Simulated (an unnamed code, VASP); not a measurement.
## Al2O3: VASP beside the unnamed code

The input INCAR:

```
SYSTEM = Al2O3
PREC = Accurate ; ENCUT = 520
EDIFF = 1E-6 ; ISMEAR = 0
SIGMA = 0.01 ; LREAL = .FALSE.
LASPH = .TRUE. ; NELM = 100
ALGO = Normal ; ISIF = 2
LWAVE = .FALSE. ; LCHARG = .TRUE.
LELF = .TRUE. ; LVHAR = .TRUE.
NBANDS = 35
```

Contents of KPOINTS:

```
Automatic mesh
0
G
  4 2 6
  0 0 0
```

The input POSCAR:

```
Al2O3
1.0
    4.6137800000      0.0000000000      0.0000000000
    0.0000000000      9.5632800000      0.0000000000
    0.0000000000      0.0000000000      3.1198600000
Al O
4 6
Direct
    0.5170200000      0.3245700000      0.5000000000
    0.4829700000      0.6754300000      0.5000000000
    0.0170200000      0.1754300000      0.0000000000
    0.9829800000      0.8245700000      0.0000000000
    0.8763600000      0.2469500000      0.5000000000
    0.0000000000      0.0000000000      0.0000000000
    0.6236400000      0.7469500000      0.0000000000
    0.3763700000      0.2530500000      0.0000000000
    0.1236300000      0.7530500000      0.5000000000
    0.5000000000      0.5000000000      0.5000000000
```

Input for the unnamed code:

```yaml
crystal:
  lattice:
    - [4.61378, 0.0, 0.0]
    - [0.0, 9.56328, 0.0]
    - [0.0, 0.0, 3.11986]
  atoms:
    - { symbol: Al, position: [0.51702, 0.32457, 0.5] }
    - { symbol: Al, position: [0.48297, 0.67543, 0.5] }
    - { symbol: Al, position: [0.01702, 0.17543, 0.0] }
    - { symbol: Al, position: [0.98298, 0.82457, 0.0] }
    - { symbol: O, position: [0.87636, 0.24695, 0.5] }
    - { symbol: O, position: [0.0, 0.0, 0.0] }
    - { symbol: O, position: [0.62364, 0.74695, 0.0] }
    - { symbol: O, position: [0.37637, 0.25305, 0.0] }
    - { symbol: O, position: [0.12363, 0.75305, 0.5] }
    - { symbol: O, position: [0.5, 0.5, 0.5] }
basis:
  ecutwfc: 557.833418042754
kpoints:
  mp_grid:
    grid: [4, 2, 6]
hamiltonian:
  xc: lda
scf:
  n_extra_bands: 26
  occupations:
    method: fixed
output:
  dos:
    de: 0.1
    projected: true
```

Alike in both runs: task single point; functional LDA; k mesh 4 × 2 × 6; no spin polarisation.

|  | VASP | unnamed code |
| --- | --- | --- |
| version | VASP 6.6.1 | unnamed code |
| potentials or method | VASP PAW LDA potentials, release 64 (Al, O), cutoff 520 eV | plane waves, PAW |
| occupations | gaussian, width 0.01 eV | fixed |
| valence electrons in the cell | 48 | 48 |

|  | VASP | unnamed code | unnamed code less VASP |
| --- | --- | --- | --- |
| gap on the k mesh at the Fermi level (eV) | 3.35 | 3.36 | +0.012 |

LDA's correlation is that of Perdew and Zunger in VASP and of Perdew and Wang (1992) in the unnamed code. The unnamed code's warnings: structure snapped to symmetry.
